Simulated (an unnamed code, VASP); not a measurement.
Two plane-wave programs on SiC2

```
Si C
1.0
     2.71346    0.00000    0.00000
    -1.35673    2.34993    0.00000
     0.00000    0.00000   12.80473
Si C
2 4
Direct
  0.66667 0.33333 0.33333
  0.66667 0.33333 0.66667
  0.33333 0.66667 0.83333
  0.33333 0.66667 0.16667
  0.33333 0.66667 0.50000
  0.66667 0.33333 0.00000
```

Alike in both runs: task relaxation of cell and atoms; functional PBE; k mesh 6 × 6 × 2; occupations gaussian, width 0.1 eV; no spin polarisation.

|  | VASP | unnamed code |
| --- | --- | --- |
| version | VASP 6.6.1 | unnamed code |
| potentials or method | VASP PAW PBE potentials, release 64 (Si, C), cutoff 600 eV | scalar-relativistic, plane waves, PAW |
| valence electrons in the cell | 24 | 24 |

The unnamed code gave:

| Property | Result |
| --- | --- |
| gap on the k mesh at the Fermi level, each at its own relaxed structure (eV) | none |
| relaxed volume (Å³/atom) | 8.26 |
| relaxed length of the cell vector where the two differ most in proportion (Å) | 7.814 |

Question: What did VASP give for the same quantities?

Answer: gap on the k mesh at the Fermi level, each at its own relaxed structure (eV): none; relaxed volume (Å³/atom): 8.25; relaxed length of the cell vector where the two differ most in proportion (Å): 7.802.

A gap of «none» marks a metal or a gap that the smearing closes.

The k mesh is coarse, so the values compare programs but aren't converged. Noted on VASP's run: the volume moved by over 15 %.

How long it took:

|  | VASP | unnamed code |
| --- | --- | --- |
| wall time | not given | 77 s |
| run on | 1 core | 1 thread |
| processor | Intel Xeon 8259CL | Intel Xeon at 2.5 GHz (Skylake/Cascade Lake) |
| launch command | `mpirun -np 1 vasp_std > vasp.out` | `dft run input.yaml --threads 1 --pin off --max-ram 2560MiB --backend cpu --events-out ev --progress --plain --runs-dir out` |

Each run was timed once on a host shared with other jobs, which can slow it. The unnamed code's time covers its whole relaxation, of 16 steps. The unnamed code was a development build. These times show the scale of the cost.
